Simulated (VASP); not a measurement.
Set up this calculation in VASP 6.6.1, as the native input.

- Task: single point
- Functional: PBE
- Potentials or basis: VASP PAW PBE potentials, release 64 (Zn, Bi_d)
- Cutoff: 500 eV
- k mesh: 4 × 4 × 2
- Occupations: gaussian, width 0.1 eV
- Spin: no spin polarisation
- Dipole correction: no
- Further INCAR settings: ALGO = Normal; EDIFF = 1e-06; NBANDS = 77

The structure of Zn3Bi2 lies in POSCAR:

```
Zn3Bi2
1.0
   -3.6375008227     -2.1001120792     -3.5686959653
    0.0000000000      4.2002241584     -3.5686959652
    7.2750016455     -4.2002241583     -7.1373919305
Zn Bi
6 4
Direct
    1.0000000000      0.0000000000      0.7500000000
    1.0000000000      1.0000000000      0.2500000000
    0.0000000000      0.5000000000      0.0000000000
    0.0000000000      0.5000000000      0.5000000000
    0.5000000000      0.0000000000      1.0000000000
    0.5000000000      1.0000000000      0.5000000000
    0.3226489186      0.3226489186      0.6613244593
    0.3226489186      0.3226489186      0.1613244593
    0.6773510814      0.6773510814      0.8386755407
    0.6773510814      0.6773510814      0.3386755407
```

These files were run (other wordings do the same):

INCAR

```
SYSTEM = Zn3Bi2
ALGO = Normal
EDIFF = 1E-6
ENCUT = 500
GGA = PE
GGA_COMPAT = .FALSE.
ISIF = 2
ISMEAR = 0
LASPH = .TRUE.
LCHARG = .FALSE.
LREAL = .FALSE.
LWAVE = .FALSE.
NBANDS = 77
NELM = 120
PREC = Accurate
SIGMA = 0.1
```

KPOINTS

```
k-points
0
G
  4 4 2
  0 0 0
```

Potentials or basis: VASP PAW PBE potentials, release 64 (Zn, Bi_d).

Run with:

```console
$ cat potpaw_PBE.64/Zn/POTCAR potpaw_PBE.64/Bi_d/POTCAR > POTCAR
$ mpirun -np 1 vasp_std > vasp.out
```

It gave:

```yaml
Pressure: 0.0 GPa
Largest_force: 0.009 eV/Å
Band_gap_on_the_k_mesh: 0.82 eV
```

Caveat: spin-orbit coupling is left out, which moves the levels of the heavy elements.

Wall time 5.9 min on 1 thread of Intel Xeon 8481C, with other jobs on the host, peak memory 0.51 GiB.
